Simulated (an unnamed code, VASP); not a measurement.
**Yb in VASP and in the unnamed code**

The input INCAR:

```
ALGO     = Normal         # electronic algorithm
EDIFF    = 1E-6           # SCF threshold, eV
ENCUT    = 520            # plane-wave cutoff, eV
GGA      = PS             # functional
ISIF     = 2              # what is computed and relaxed
ISMEAR   = -1             # smearing method
ISPIN    = 2              # spin polarisation
LASPH    = True           # aspherical terms in the spheres
LCHARG   = False          # write CHGCAR
LMAXMIX  = 6              # l up to which the mixer works
LORBIT   = 11             # projections on sites
LREAL    = False          # projectors in reciprocal space
LWAVE    = False          # write WAVECAR
MAGMOM   = 0.8            # initial moments
NBANDS   = 22             # bands
NELM     = 150            # most SCF steps
NUPDOWN  = 0.8            # fixed moment
PREC     = Accurate       # precision mode
SIGMA    = 0.05           # smearing width, eV
```

KPOINTS

```
k-points
0
Gamma
  7 7 7
```

The input POSCAR:

```
Yb
1.0
    0.0000000000      2.7431000000      2.7431000000
    2.7431000000      0.0000000000      2.7431000000
    2.7431000000      2.7431000000      0.0000000000
Yb
1
Direct
    0.0000000000      0.0000000000      0.0000000000
```

The input input.yaml:

```yaml
crystal:
  lattice:
    - [0.0, 2.7431, 2.7431]
    - [2.7431, 0.0, 2.7431]
    - [2.7431, 2.7431, 0.0]
  atoms:
    - { symbol: Yb, position: [0.0, 0.0, 0.0], spin: 0.8 }
hamiltonian:
  xc: pbesol
  pseudopotentials: { kind: paw }
magnetization:
  spin_polarized: true
  initial_magnetization: 0.8
  spin_locking: { lock_magnetization: hard }
kpoints:
  mp_grid: { grid: [7, 7, 7] }
scf:
  occupations: { method: fermi_dirac, width: 0.05 }
  lower_state_search: "off"
output:
  forces: true
  stress: true
  eigenvalues: true
```

Alike in both runs: task single point; functional PBEsol; k mesh 7 × 7 × 7; occupations fermi-dirac, width 0.05 eV; collinear spin; fixed moment 0.8 μB.

|  | VASP | unnamed code |
| --- | --- | --- |
| version | VASP 6.6.1 | unnamed code |
| potentials or method | VASP PAW PBE potentials, release 64 (Yb) | unnamed-code PAW |
| plane-wave cutoff (eV) | 520 | 420 |
| valence electrons in the cell | 24 | 24 |

```csv
,VASP,unnamed code,unnamed code less VASP
pressure (GPa),-3.4,-3.1,+0.31
net moment per atom (μB),0.80,0.80,0.000
size of the moment on the site where the two differ most (μB),0.38,0.51,+0.136
```

VASP's potentials were made for PBE, not for PBEsol. Site moments also hang on the region over which each program counts them.

Neither program's run includes spin-orbit coupling.

Run times:

|  | VASP | unnamed code |
| --- | --- | --- |
| wall time | not given | 1.3 s |
| run on | 1 core | 2 threads |
| processor | virtual AMD Turin | Intel Xeon Platinum 8488C (Sapphire Rapids) |
| launch command | `mpirun -np 1 vasp_std > vasp.out` | `dft run input.yaml --threads 2 --pin off --max-ram 5632MiB --backend cpu --events-out ev --progress --plain --runs-dir out` |

Each run was timed once on a host shared with other jobs, which can slow it. A run may also have computed things that aren't shown. The unnamed code was a development build.
